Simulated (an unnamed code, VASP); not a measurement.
**One calculation of TiO2, two programs**

Contents of INCAR:

```
SYSTEM = TiO2
ALGO     = Normal         ! electronic algorithm
EDIFF    = 1E-7           ! SCF threshold, eV
ENCUT    = 520            ! plane-wave cutoff, eV
GGA      = PE             ! functional
ISIF     = 2              ! what is computed and relaxed
ISMEAR   = 0              ! smearing method
LASPH    = .TRUE.         ! aspherical terms in the spheres
LCHARG   = .FALSE.        ! write CHGCAR
LDAU     = .TRUE.         ! DFT+U
LDAUJ    = 0 0          
LDAUL    = 2 -1           ! shell
LDAUPRINT= 1            
LDAUTYPE = 2            
LDAUU    = 4 0            ! U, eV
LMAXMIX  = 4              ! l up to which the mixer works
LREAL    = .FALSE.        ! projectors in reciprocal space
LWAVE    = .FALSE.        ! write WAVECAR
NBANDS   = 33             ! bands
NELM     = 150            ! most SCF steps
PREC     = Accurate       ! precision mode
SIGMA    = 0.05           ! smearing width, eV
```

File KPOINTS:

```
k-points
0
G
  6 6 6
  0 0 0
```

POSCAR

```
TiO2
1.0
    2.7277841265     -2.7278599281     -0.0203548313
    2.7277841265      2.7278599281     -0.0203548313
   -2.6907787541      0.0000000000      4.9617445611
Ti O
2 4
Direct
    0.1250069486      0.8749930514      0.2500000000
    0.8749930514      0.1250069486      0.7500000000
    0.3332902468      0.0833135221      0.6665902155
    0.6667097532      0.9166864779      0.3334097845
    0.9166864779      0.6667097532      0.8334097845
    0.0833135221      0.3332902468      0.1665902155
```

Input for the unnamed code:

```yaml
crystal:
  lattice:
    - [2.7277841265, -2.7278599281, -0.0203548313]
    - [2.7277841265, 2.7278599281, -0.0203548313]
    - [-2.6907787541, 0.0, 4.9617445611]
  atoms:
    - { symbol: Ti, position: [0.1250069486, 0.8749930514, 0.25] }
    - { symbol: Ti, position: [0.8749930514, 0.1250069486, 0.75] }
    - { symbol: O, position: [0.3332902468, 0.0833135221, 0.6665902155] }
    - { symbol: O, position: [0.6667097532, 0.9166864779, 0.3334097845] }
    - { symbol: O, position: [0.9166864779, 0.6667097532, 0.8334097845] }
    - { symbol: O, position: [0.0833135221, 0.3332902468, 0.1665902155] }
basis:
  ecutwfc: 520.0
kpoints:
  mp_grid: { grid: [6, 6, 6] }
hamiltonian:
  xc: pbe
  pseudopotentials: { kind: paw, paw: { folder: soft_1 } }
  hubbard: { sites: [{ species: Ti, l: d, u_eff: 4.0 }] }
scf:
  occupations: { method: gaussian, width: 0.05 }
output:
  forces: true
  stress: true
  eigenvalues: true
```

Alike in both runs: task single point; functional PBE; k mesh 6 × 6 × 6; occupations gaussian, width 0.05 eV; no spin polarisation; Hubbard terms Ti d U = 4.0 eV.

|  | VASP | unnamed code |
| --- | --- | --- |
| version | VASP 6.6.1 | unnamed code |
| potentials or method | VASP PAW PBE potentials, release 64 (Ti_sv, O) | scalar-relativistic, plane waves, PAW |
| plane-wave cutoff (eV) | 520 | 520 |
| valence electrons in the cell | 48 | 48 |

The unnamed code gave:

- gap on the k mesh at the Fermi level (eV): 2.45
- least direct gap on the mesh (eV): 2.78
- pressure (GPa): -7.1
- traceless stress, the component that is largest in VASP (GPa): -2.52
- rms of the force components (eV/Å): 0.252

Which values does VASP return?

gap on the k mesh at the Fermi level (eV): 2.50; least direct gap on the mesh (eV): 2.84; pressure (GPa): -3.4; traceless stress, the component that is largest in VASP (GPa): -3.41; rms of the force components (eV/Å): 0.194.

The programs project onto different local orbitals, so the same U acts differently, and such runs can settle in different states. Atom by atom the forces differ by 0.059 eV/Å (rms over components).

Cost of the runs:

- unnamed code: 8.4 s of wall time on 4 threads of an Arm Neoverse N1, started by `dft run input.yaml --threads 4 --pin off --max-ram 8192MiB --backend cpu --events-out ev --progress --plain --runs-dir out`.

Each run was timed once on a host shared with other jobs, which can slow it. A time includes anything else that the run computed. The unnamed code was a development build.
